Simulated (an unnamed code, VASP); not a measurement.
**CeO2: VASP beside the unnamed code**

```
Ce O
1.0
     1.93162    1.11522    3.15555
    -1.93162    1.11522    3.15555
     0.00000   -2.23045    3.15555
Ce O
1 2
Direct
  0.00000 0.00000 0.00000
  0.24999 0.24999 0.24999
  0.75001 0.75001 0.75001
```

Alike in both runs: task single point; functional PBE; k mesh 10 × 10 × 10; no spin polarisation.

|  | VASP | unnamed code |
| --- | --- | --- |
| version | VASP 6.6.1 | unnamed code |
| potentials or method | VASP PAW PBE potentials, release 64 (Ce, O) | scalar-relativistic, plane waves, PAW |
| plane-wave cutoff (eV) | 520 | 420 |
| occupations | methfessel-paxton of order 1, width 0.15 eV | cold, width 0.15 eV |
| valence electrons in the cell | 24 | 24 |

VASP gave:

| Quantity | Value |
| --- | --- |
| pressure (GPa) | -0.1 |

**Question.** Which values does the unnamed code return?

**Answer.** Pressure (GPa): 0.0.

Neither program's run includes spin-orbit coupling.

How long it took:

|  | VASP | unnamed code |
| --- | --- | --- |
| wall time | not given | 2.9 s |
| run on | 1 core | 2 threads |
| processor | AMD EPYC 9R45 (Zen 5) | Arm Neoverse V2 |
| launch command | `mpirun -np 1 vasp_std > vasp.out` | `dft run input.yaml --threads 2 --pin off --max-ram 2662MiB --backend cpu --events-out ev --progress --plain --runs-dir out` |

Each time is that of a single run on a shared host, so it is rough. A run may also have computed things that aren't shown. The unnamed code was a development build. These times show the scale of the cost.
